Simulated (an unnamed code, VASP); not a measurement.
## GeMo2 in VASP and in the unnamed code

INCAR

```
SYSTEM = GeMo2
ALGO = Fast ; EDIFF = 1E-6
EDIFFG = -0.01 ; ENCUT = 600
GGA = PE ; IBRION = 2
ISIF = 3 ; ISMEAR = 0
LASPH = .True. ; LCHARG = .False.
LREAL = .False. ; LWAVE = .False.
NELM = 80 ; NSW = 100
PREC = Accurate ; SIGMA = 0.1
```

Contents of KPOINTS:

```
k-points
0
Gamma
  12 12 16
  0 0 0
```

Contents of POSCAR:

```
GeMo2
1.0
    4.4661089595      0.0000000000      0.0000000000
   -2.2330544797      3.8677638150      0.0000000000
    0.0000000000      0.0000000000      2.7902377223
Ge Mo
1 2
Direct
    0.0000000000      0.0000000000      0.0000000000
    0.3333333333      0.6666666667      0.5000000000
    0.6666666667      0.3333333333      0.5000000000
```

Input for the unnamed code:

```yaml
crystal:
  lattice:
    - [4.4661089595, 0.0, 0.0]
    - [-2.2330544797, 3.867763815, 0.0]
    - [0.0, 0.0, 2.7902377223]
  atoms:
    - { symbol: Ge, position: [0.0, 0.0, 0.0] }
    - { symbol: Mo, position: [0.3333333333, 0.6666666667, 0.5] }
    - { symbol: Mo, position: [0.6666666667, 0.3333333333, 0.5] }
basis:
  ecutwfc: 420
kpoints:
  mp_grid: { grid: [12, 12, 16] }
hamiltonian:
  xc: pbe
scf:
  occupations: { method: gaussian, width: 0.1 }
output:
  forces: true
  stress: true
  eigenvalues: true
  write_density: true
  write_potential: true
  elf: true
  volumetric_format: npy
relax:
  adjacent_minimum: "off"
  f_tol: 0.01
  max_steps: 80
  cell: { stress_tol: 0.05 }
```

Change from the starting cell: species swapped into the GdB2 type (P6/mmm, No. 191).

Alike in both runs: task relaxation of cell and atoms; functional PBE; k mesh 12 × 12 × 16; occupations gaussian, width 0.1 eV; no spin polarisation.

|  | VASP | unnamed code |
| --- | --- | --- |
| version | VASP 6.6.1 | unnamed code |
| potentials or method | VASP PAW PBE potentials, release 64 (Ge_d, Mo_sv) | scalar-relativistic, plane waves, PAW |
| plane-wave cutoff (eV) | 600 | 420 |
| valence electrons in the cell | 42 | 42 |

The unnamed code gave:

| Property | Result |
| --- | --- |
| gap on the k mesh at the Fermi level, each at its own relaxed structure (eV) | none |
| relaxed volume (Å³/atom) | 16.07 |
| relaxed length of the cell vector where the two differ most in proportion (Å) | 2.668 |

Question: What did VASP give for the same quantities?

Answer: gap on the k mesh at the Fermi level, each at its own relaxed structure (eV): none; relaxed volume (Å³/atom): 16.15; relaxed length of the cell vector where the two differ most in proportion (Å): 2.786.

A gap of «none» marks a metal or a gap that the smearing closes.

Cost of the runs:

|  | VASP | unnamed code |
| --- | --- | --- |
| wall time | not given | 135 s |
| run on | 1 core | 1 thread |
| processor | Intel Xeon Platinum 8488C (Sapphire Rapids) | Arm Neoverse V2 |
| launch command | `mpirun -np 1 vasp_std > vasp.out` | `dft run input.yaml --threads 1 --pin off --max-ram 2560MiB --backend cpu --events-out ev --progress --plain --runs-dir out` |

Each run was timed once on a shared host, so it is rough. The unnamed code's time covers its whole relaxation, of 13 steps. The unnamed code was a development build. These times show the scale of the cost.
